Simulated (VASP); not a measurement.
# AlRu5 (P-6m2) in VASP: a series of runs

The runs below take AlRu5 through single point, relaxation of cell and atoms, relaxation of shape and atoms at fixed volume, with PBE.

Program: VASP 6.6.1. These are calculated values, not measurements. Logs are shortened: lines on timing, memory, paths and dates and some standing lists are left out, and cuts for length are marked.

## 1. The cell of the first run

The structure is hexagonal, space group P-6m2 (No. 187). The conventional cell has a = 2.756 Å, b = 2.756 Å, c = 12.632 Å, α = 90.00°, β = 90.00°, γ = 120.00°. Al (site symmetry -6m2) has 6 Ru at 2.63 Å and 6 Al at 2.76 Å within 3.5 Å. Within 3.5 Å of Ru (site symmetry 3m) lie 3 Al at 2.63 Å and 9 Ru at 2.64 to 2.76 Å. Ru (site symmetry 3m) has 12 Ru at 2.64 to 2.76 Å within 3.5 Å. Within 3.5 Å of Ru (site symmetry -6m2) lie 12 Ru at 2.65 to 2.76 Å.

## 2. Single point, PBE

INCAR

```
SYSTEM = AlRu5
ALGO = Normal
EDIFF = 1E-6
ENCUT = 500
GGA = PE
GGA_COMPAT = .False.
ISIF = 2
ISMEAR = 0
LASPH = .True.
LCHARG = .True.
LELF = .True.
LREAL = .False.
LVHAR = .True.
LWAVE = .False.
NBANDS = 46
NELM = 120
PREC = Accurate
SIGMA = 0.1
```

KPOINTS

```
k-points
0
Gamma
  6 6 2
  0 0 0
```

POSCAR

```
AlRu5
1.0
    2.7563183670      0.0000000000      0.0000000000
   -1.3781591835      2.3870417267      0.0000000000
    0.0000000000      0.0000000000     12.6323957926
Al Ru
1 5
Direct
    0.0000000000      0.0000000000      0.0000000000
    0.3333333333      0.6666666667      0.1654721582
    0.0000000000      0.0000000000      0.3325971088
    0.3333333333      0.6666666667      0.5000000000
    0.3333333333      0.6666666667      0.8345278418
    0.0000000000      0.0000000000      0.6674028912
```

Potentials or basis: VASP PAW PBE potentials, release 64 (Al, Ru_pv).

On the command line:

```bash
cat potpaw_PBE.64/Al/POTCAR potpaw_PBE.64/Ru_pv/POTCAR > POTCAR
mpirun -np 1 vasp_std > vasp.out
```

OUTCAR:

```text
SYSTEM = AlRu5
   EDIFF = 1E-6
   ENCUT = 500
   GGA = PE
   ISIF = 2
   ISMEAR = 0
   LASPH = .True.
   LREAL = .False.
   NELM = 120
   PREC = Accurate

 ion  position               nearest neighbor table
   1  0.000  0.000  0.000-   2 2.63   5 2.63   2 2.63   5 2.63   2 2.63   5 2.63
   2  0.333  0.667  0.165-   1 2.63   1 2.63   1 2.63   3 2.64   3 2.64   3 2.64
   3  0.000  0.000  0.333-   2 2.64   2 2.64   2 2.64   4 2.65   4 2.65   4 2.65
   4  0.333  0.667  0.500-   3 2.65   6 2.65   3 2.65   6 2.65   3 2.65   6 2.65
   5  0.333  0.667  0.835-   1 2.63   1 2.63   1 2.63   6 2.64   6 2.64   6 2.64
   6  0.000  0.000  0.667-   5 2.64   5 2.64   5 2.64   4 2.65   4 2.65   4 2.65

  LATTYP: Found a hexagonal cell.
 ALAT       =     2.7563183670
 C/A-ratio  =     4.5830684669

  Lattice vectors:

 A1 = (   2.7563183670,   0.0000000000,   0.0000000000)
 A2 = (  -1.3781591835,   2.3870417267,   0.0000000000)
 A3 = (   0.0000000000,   0.0000000000,  12.6323957926)

Analysis of symmetry for initial positions (statically):
=====================================================================
 Subroutine PRICEL returns:
 Original cell was already a primitive cell.

 Routine SETGRP: Setting up the symmetry group for a
 hexagonal supercell.

 Subroutine GETGRP returns: Found 12 space group operations
 (whereof 12 operations were pure point group operations)
 out of a pool of 24 trial point group operations.

The static configuration has the point symmetry D_3h.

Analysis of symmetry for dynamics (positions and initial velocities):
=====================================================================
 Subroutine PRICEL returns:
 Original cell was already a primitive cell.

 Routine SETGRP: Setting up the symmetry group for a
 hexagonal supercell.

 Subroutine GETGRP returns: Found 12 space group operations
 (whereof 12 operations were pure point group operations)
 out of a pool of 24 trial point group operations.

The dynamic configuration has the point symmetry D_3h.

 Subroutine INISYM returns: Found 12 space group operations
 (whereof 12 operations are pure point group operations),
 and found     1 'primitive' translations

----------------------------------------------------------------------------------------

                                     Primitive cell

  volume of cell :      83.1142

  direct lattice vectors                    reciprocal lattice vectors
     2.756318367  0.000000000  0.000000000     0.362802792  0.209464290  0.000000000
    -1.378159183  2.387041727  0.000000000     0.000000000  0.418928580  0.000000000
     0.000000000  0.000000000 12.632395793     0.000000000  0.000000000  0.079161548

  length of vectors
     2.756318367  2.756318367 12.632395793     0.418928580  0.418928580  0.079161548

  position of ions in fractional coordinates (direct lattice)
     0.000000000  0.000000000  0.000000000
     0.333333333  0.666666667  0.165472158
     0.000000000  0.000000000  0.332597109
     0.333333333  0.666666667  0.500000000
     0.333333333  0.666666667  0.834527842
     0.000000000  0.000000000  0.667402891

  ion indices of the primitive-cell ions
   primitive index   ion index
                 1           1
                 2           2
                 3           3
                 4           4
                 5           5
                 6           6

----------------------------------------------------------------------------------------

 KPOINTS: k-points

Automatic generation of k-mesh.
 Grid dimensions read from file:
 generate k-points for:    6    6    2

 Generating k-lattice:

  Cartesian coordinates                     Fractional coordinates (reciprocal lattice)
     0.060467132  0.034910715  0.000000000     0.166666667  0.000000000  0.000000000
     0.000000000  0.069821430  0.000000000     0.000000000  0.166666667  0.000000000
     0.000000000  0.000000000  0.039580774     0.000000000  0.000000000  0.500000000

  Length of vectors
     0.069821430  0.069821430  0.039580774

  Shift w.r.t. Gamma in fractional coordinates (k-lattice)
     0.000000000  0.000000000  0.000000000

 Subroutine IBZKPT returns following result:
 ===========================================

 Found     14 irreducible k-points:

 Following reciprocal coordinates:
            Coordinates               Weight
  0.000000  0.000000  0.000000      1.000000
  0.166667  0.000000  0.000000      6.000000
  0.333333 -0.000000  0.000000      6.000000
  0.500000 -0.000000  0.000000      3.000000
  0.166667  0.166667  0.000000      6.000000
  0.333333  0.166667  0.000000     12.000000
  0.333333  0.333333  0.000000      2.000000
  0.000000  0.000000  0.500000      1.000000
  0.166667  0.000000  0.500000      6.000000
  0.333333 -0.000000  0.500000      6.000000
  0.500000 -0.000000  0.500000      3.000000
  0.166667  0.166667  0.500000      6.000000
  0.333333  0.166667  0.500000     12.000000
  0.333333  0.333333  0.500000      2.000000
   k-points           NKPTS =     14   k-points in BZ     NKDIM =     14   number of bands    NBANDS=     46
   number of dos      NEDOS =    301   number of ions     NIONS =      6
   total plane-waves  NPLWV =  38400
   dimension x,y,z NGX =    20 NGY =   20 NGZ =   96
   dimension x,y,z NGXF=    40 NGYF=   40 NGZF=  192
   ions per type =               1   5
   NGX,Y,Z   is equivalent  to a cutoff of  12.06, 12.06, 12.63 a.u.
   NGXF,Y,Z  is equivalent  to a cutoff of  24.13, 24.13, 25.27 a.u.
 SYSTEM =  AlRu5
   PREC   = accura    normal or accurate (medium, high low for compatibility)
   ISTART =      0    job   : 0-new  1-cont  2-samecut
   ICHARG =      2    charge: 1-file 2-atom 10-const
   ISPIN  =      1    spin polarized calculation?
   LNONCOLLINEAR =      F non collinear calculations
   LSORBIT =      F    spin-orbit coupling
   LASPH  =      T    aspherical Exc in radial PAW
   ENCUT  =  500.0 eV  36.75 Ry    6.06 a.u.   5.03  5.03 23.03*2*pi/ulx,y,z
   NELM   =    120;   NELMIN=  2; NELMDL= -5     # of ELM steps
   EDIFF  = 0.1E-05   stopping-criterion for ELM
   LREAL  =      F    real-space projection
   EDIFFG = 0.1E-04   stopping-criterion for IOM
   NSW    =      0    number of steps for IOM
   IBRION =     -1    ionic relax: 0-MD 1-quasi-New 2-CG
   NFREE  =      0    steps in history (QN), initial steepest desc. (CG)
   ISIF   =      2    stress and relaxation
   ISYM   =      2    0-nonsym 1-usesym 2-fastsym
   POTIM  = 0.5000    time-step for ionic-motion
   TEBEG  =    0.0;   TEEND  =   0.0 temperature during run
   PSTRESS=    0.0 pullay stress
   NELECT =      73.0000    total number of electrons
   NUPDOWN=      -1.0000    fix difference up-down
   EMIN   =  10.00;   EMAX   =-10.00  energy-range for DOS
   EFERMI =   0.00;   METHOD = LEGACY
   ISMEAR =     0;   SIGMA  =   0.10  broadening in eV -4-tet -1-fermi 0-gaus
   EFERMI_NEDOS =   21; number of points for ismear=-14 and -15
   IALGO  =     38    algorithm
   IMIX   =      4    mixing-type and parameters
     AMIX     =   0.40;   BMIX     =  1.00
     AMIX_MAG =   1.60;   BMIX_MAG =  1.00
  volume/ion in A,a.u.               =      13.85        93.48
  Fermi-wavevector in a.u.,A,eV,Ry     =   1.567800  2.962713 33.443091  2.457998
  Thomas-Fermi vector in A             =   2.669926
   LORBIT       =      0    0 simple, 1 ext, 2 COOP (PROOUT), +10 PAW based schemes
   GGA     = PE    functional components
   LHFCALC =     F    Hartree Fock is set to
   AEXX    =    0.0000 exact exchange contribution
   IVDW    =     0    specifies the selected vdW correction
   LEPSILON=     F    determine dielectric tensor
   LRPA    =     F    only Hartree local field effects (RPA)
 non-spin polarized calculation
 Gauss-broadening in eV      SIGMA  =   0.10
  energy-cutoff  :      500.00
  volume of cell :       83.11
 maximum number of plane-waves:      2154
 NGX is ok and might be reduce to    20

 number of electron      72.9999994 magnetization

 Free energy of the ion-electron system (eV)
  ---------------------------------------------------
  ext. energy  EPLUGINS =         0.00000000
  ---------------------------------------------------
  free energy    TOTEN  =       -50.46310282 eV

  energy without entropy =      -50.42668615  energy(sigma->0) =      -50.44489449

 E-fermi :  12.0762     XC(G=0): -13.4616

 val. band max:       11.9547260464   @ k =   0.1667   0.0000   0.5000
 cond. band min:      12.0871186207   @ k =   0.1667   0.1667   0.5000
 fundamental gap:      0.1323925743
 Fermi energy:        12.0762347241

 k-point     1 :       0.0000    0.0000    0.0000
  band No.  band energies     occupation
      1     -31.5628      2.00000
      2     -31.2459      2.00000
      3     -30.9354      2.00000
      4     -30.7778      2.00000
      5     -30.7778      2.00000
      6     -30.7156      2.00000
[... 38 lines left out ...]
     45      13.0695      0.00000
     46      13.0695      0.00000

 k-point     2 :       0.1667    0.0000    0.0000
  band No.  band energies     occupation
      1     -31.4987      2.00000
      2     -31.2409      2.00000
      3     -31.0225      2.00000
      4     -30.9150      2.00000
      5     -30.8369      2.00000
      6     -30.8289      2.00000
[... 38 lines left out ...]
     45      13.8713      0.00000
     46      16.4686      0.00000

 k-point     3 :       0.3333   -0.0000    0.0000
  band No.  band energies     occupation
      1     -31.4227      2.00000
      2     -31.3664      2.00000
      3     -31.2117      2.00000
      4     -31.2100      2.00000
      5     -31.0410      2.00000
      6     -30.9997      2.00000
[... 528 lines left out ...]
     45      16.2639      0.00000
     46      17.4113      0.00000

 k-point    14 :       0.3333    0.3333    0.5000
  band No.  band energies     occupation
      1     -31.3768      2.00000
      2     -31.3468      2.00000
      3     -31.2847      2.00000
      4     -31.1971      2.00000
      5     -31.1749      2.00000
      6     -31.1423      2.00000
[... 38 lines left out ...]
     45      18.3908      0.00000
     46      18.5050      0.00000

------------------------ aborting loop because EDIFF is reached ----------------------------------------

  FORCE on cell =-STRESS in cart. coord.  units (eV):
  Direction    XX          YY          ZZ          XY          YZ          ZX
  --------------------------------------------------------------------------------------
  -------------------------------------------------------------------------------------
  Total        0.0363969      0.0363969      0.3792033      0.0000000      0.0000000      0.0000000
  in kB        0.7016157      0.7016157      7.3098342      0.0000000      0.0000000      0.0000000
  external PRESSURE =       2.9043552 kB  Pullay stress =       0.0000000 kB

 VOLUME and BASIS-vectors are now :
 -----------------------------------------------------------------------------
  energy-cutoff  :      500.00
  volume of cell :       83.11
      direct lattice vectors                 reciprocal lattice vectors
     2.756318367  0.000000000  0.000000000     0.362802792  0.209464290  0.000000000
    -1.378159183  2.387041727  0.000000000     0.000000000  0.418928580  0.000000000
     0.000000000  0.000000000 12.632395793     0.000000000  0.000000000  0.079161548

 POSITION                                       TOTAL-FORCE (eV/Angst)
 -----------------------------------------------------------------------------------
      0.00000      0.00000      0.00000         0.000000      0.000000      0.000000
     -0.00000      1.59136      2.09031         0.000000      0.000000     -0.130929
      0.00000      0.00000      4.20150        -0.000000     -0.000000      0.119538
     -0.00000      1.59136      6.31620        -0.000000      0.000000      0.000000
     -0.00000      1.59136     10.54209         0.000000      0.000000      0.130929
      0.00000      0.00000      8.43090         0.000000     -0.000000     -0.119538
 -----------------------------------------------------------------------------------
    total drift:                               -0.000000      0.000000      0.000000

  FREE ENERGIE OF THE ION-ELECTRON SYSTEM (eV)
  ---------------------------------------------------
  free  energy   TOTEN  =       -50.4631028218 eV

  energy  without entropy=      -50.4266861537  energy(sigma->0) =      -50.44489449
```

It took 64 s on 1 thread of Intel Xeon (Emerald Rapids), shared host; peak memory 0.2 GiB.

What came out:

```yaml
Free_energy: -50.4631 eV
Pressure: 0.3 GPa
Largest_force: 0.131 eV/Å
Band_gap_on_the_k_mesh: zero (an odd number of electrons rules out a gap without spin polarisation)
```

Forces in eV/Å, atoms in the order of the input:
```
Al   0.000  0.000  0.000
Ru   0.000  0.000 -0.131
Ru   0.000  0.000  0.120
Ru   0.000  0.000  0.000
Ru   0.000  0.000  0.131
Ru   0.000  0.000 -0.120
```

Caveat: the k points lie up to 0.44 Å⁻¹ apart, too coarse for converged energies and pressures of a metal.

## 3. Relaxation of cell and atoms, PBE

INCAR

```
SYSTEM = AlRu5
PREC     = Accurate       ! precision mode
ENCUT    = 600            ! plane-wave cutoff, eV
EDIFF    = 1E-6           ! SCF threshold, eV
ISMEAR   = 0              ! smearing method
SIGMA    = 0.1            ! smearing width, eV
LREAL    = .FALSE.        ! projectors in reciprocal space
LASPH    = .TRUE.         ! aspherical terms in the spheres
NELM     = 80             ! most SCF steps
ALGO     = Fast           ! electronic algorithm
ISIF     = 3              ! what is computed and relaxed
LWAVE    = .FALSE.        ! write WAVECAR
LCHARG   = .FALSE.        ! write CHGCAR
GGA      = PE             ! functional
IBRION   = 2              ! ionic algorithm
NSW      = 100            ! ionic steps
EDIFFG   = -0.01          ! ionic threshold
```

KPOINTS

```
Automatic mesh
0
G
  12 12 4
  0 0 0
```

POSCAR is that of step 2.

Potentials or basis: VASP PAW PBE potentials, release 64 (Al, Ru_pv).

On the command line:

```bash
cat potpaw_PBE.64/Al/POTCAR potpaw_PBE.64/Ru_pv/POTCAR > POTCAR
mpirun -np 1 vasp_std > vasp.out
```

Run time: 37 min. Hardware: 1 thread of Oxide Virtual Turin-like, shared host; peak memory 0.34 GiB.

It converged, with:

| Item | Value |
| --- | --- |
| Free energy | -50.6159 eV |
| Relaxed volume | 13.83 Å³/atom |
| Relaxed cell | a = 2.750 Å, b = 2.750 Å, c = 12.674 Å, α = 90.00°, β = 90.00°, γ = 120.00° |
| Space group after relaxing (to 0.1 Å) | P-6m2 (No. 187) |
| Energy gained by relaxing | 0.4 meV/atom |
| Ionic steps | 8 |
| Pressure after relaxing | 0.0 GPa |
| Largest force after relaxing | 0.010 eV/Å |
| Band gap on the k mesh | zero (an odd number of electrons rules out a gap without spin polarisation) |

Forces on the atoms (eV/Å):
```
Al   0.000  0.000  0.000
Ru   0.000  0.000 -0.010
Ru   0.000  0.000  0.009
Ru   0.000  0.000  0.000
Ru   0.000  0.000  0.010
Ru   0.000  0.000 -0.009
```

The path:
| step | energy change (eV) | largest force (eV/Å) | pressure (GPa) | volume (Å³) |
| --- | --- | --- | --- | --- |
| 1 | 0.0000 | 0.0772 | -0.25 | 83.11 |
| 2 | -0.0017 | 0.0466 | 0.37 | 82.85 |
| 3 | -0.0024 | 0.0400 | 0.14 | 82.95 |
| 4 | -0.0025 | 0.0174 | -0.31 | 83.07 |
| 5 | -0.0025 | 0.0265 | -0.17 | 83.03 |
| 6 | -0.0027 | 0.0115 | -0.06 | 83.00 |
| 7 | -0.0027 | 0.0102 | -0.05 | 82.99 |
| 8 | -0.0027 | 0.0097 | -0.02 | 82.98 |

Final structure:
```
CELL_PARAMETERS angstrom
2.74963 0.00000 0.00000
-1.37482 2.38125 0.00000
0.00000 0.00000 12.67353
ATOMIC_POSITIONS crystal
Al 0.00000 0.00000 0.00000
Ru 0.33333 0.66667 0.16508
Ru 0.00000 0.00000 0.33222
Ru 0.33333 0.66667 0.50000
Ru 0.33333 0.66667 0.83492
Ru 0.00000 0.00000 0.66778
```

Levels at points of the mesh, in eV from the Fermi level:
| k point | band 33 | band 34 | band 35 | band 36 | band 37 | band 38 | band 39 | band 40 |
| --- | --- | --- | --- | --- | --- | --- | --- | --- |
| (0.00, 0.00, 0.00) | -1.98 | -1.98 | -1.62 | -1.16 | -1.16 | -0.43 | -0.43 | 0.34 |
| (0.50, 0.00, 0.00) | 0.11 | 0.34 | 0.38 | 1.22 | 1.24 | 1.48 | 1.53 | 1.53 |
| (0.00, 0.00, 0.50) | -1.97 | -1.97 | -1.17 | -1.17 | -0.82 | -0.40 | -0.40 | 0.21 |
| (0.50, 0.00, 0.50) | -0.21 | 0.20 | 0.37 | 1.18 | 1.24 | 1.47 | 1.53 | 1.66 |

## 4. Relaxation of shape and atoms at fixed volume, PBE (14.67 Å³/atom)

This run uses another cell than the first one, of 14.67 Å³/atom.

INCAR

```
ALGO = Fast
EDIFF = 1E-7
EDIFFG = -0.01
ENCUT = 600
GGA = PE
IBRION = 2
ISIF = 4
ISMEAR = 0
LASPH = T
LCHARG = F
LREAL = F
LWAVE = F
NELM = 60
NSW = 50
PREC = Accurate
SIGMA = 0.1
```

KPOINTS

```
k-points
0
Gamma
  12 12 4
```

POSCAR

```
AlRu5
1.0
    2.8055315946      0.0000000000      0.0000000000
   -1.4027657973      2.4296616320      0.0000000000
    0.0000000000      0.0000000000     12.9099937756
Al Ru
1 5
Direct
    0.0000000000      0.0000000000      0.0000000000
    0.3333333333      0.6666666667      0.1658263563
    0.0000000000      0.0000000000      0.3326349290
    0.3333333333      0.6666666667      0.5000000000
    0.3333333333      0.6666666667      0.8341736437
    0.0000000000      0.0000000000      0.6673650710
```

On the command line:

```bash
cat potpaw_PBE.64/Al/POTCAR potpaw_PBE.64/Ru_pv/POTCAR > POTCAR
mpirun -np 1 vasp_std > vasp.out
```

It took 45 min on 1 thread of Oxide Virtual Turin-like, shared host; peak memory 0.34 GiB.

The run converged. Its results:

```yaml
Free_energy: -50.3937 eV
Energy_gained_by_relaxing: 0.2 meV/atom
Ionic_steps: 7
Pressure_after_relaxing: -13.6 GPa
Largest_force_after_relaxing: 0.004 eV/Å
Band_gap_on_the_k_mesh: zero (an odd number of electrons rules out a gap without spin polarisation)
```

Forces in eV/Å, atoms in the order of the input:
```
Al   0.000  0.000  0.000
Ru   0.000  0.000 -0.001
Ru   0.000  0.000  0.004
Ru   0.000  0.000  0.000
Ru   0.000  0.000  0.001
Ru   0.000  0.000 -0.004
```

The path:
```tsv
step	energy change (eV)	largest force (eV/Å)	pressure (GPa)	volume (Å³)
1	0.0000	0.1124	-13.81	88.00
2	-0.0010	0.0360	-13.68	88.00
3	-0.0010	0.0405	-13.69	88.00
4	-0.0013	0.0228	-13.66	88.00
5	-0.0014	0.0207	-13.65	88.00
6	-0.0014	0.0203	-13.64	88.00
7	-0.0015	0.0040	-13.63	88.00
```

Final structure:
```
CELL_PARAMETERS angstrom
2.80684 0.00000 0.00000
-1.40342 2.43079 0.00000
0.00000 0.00000 12.89797
ATOMIC_POSITIONS crystal
Al 0.00000 0.00000 0.00000
Ru 0.33333 0.66667 0.16671
Ru 0.00000 0.00000 0.33289
Ru 0.33333 0.66667 0.50000
Ru 0.33333 0.66667 0.83329
Ru 0.00000 0.00000 0.66711
```

Levels at points of the mesh, in eV from the Fermi level:
| k point | band 34 | band 35 | band 36 | band 37 | band 38 | band 39 |
| --- | --- | --- | --- | --- | --- | --- |
| (0.00, 0.00, 0.00) | -1.81 | -1.49 | -1.10 | -1.10 | -0.41 | -0.41 |
| (0.50, 0.00, 0.00) | 0.33 | 0.34 | 1.09 | 1.09 | 1.34 | 1.37 |
| (0.00, 0.00, 0.50) | -1.81 | -1.11 | -1.11 | -0.76 | -0.38 | -0.38 |
| (0.50, 0.00, 0.50) | 0.19 | 0.31 | 1.07 | 1.09 | 1.33 | 1.37 |

(Part 1 of 2 ends here.)

The gap in the log of VASP goes by the Fermi energy; the results here count the filled bands.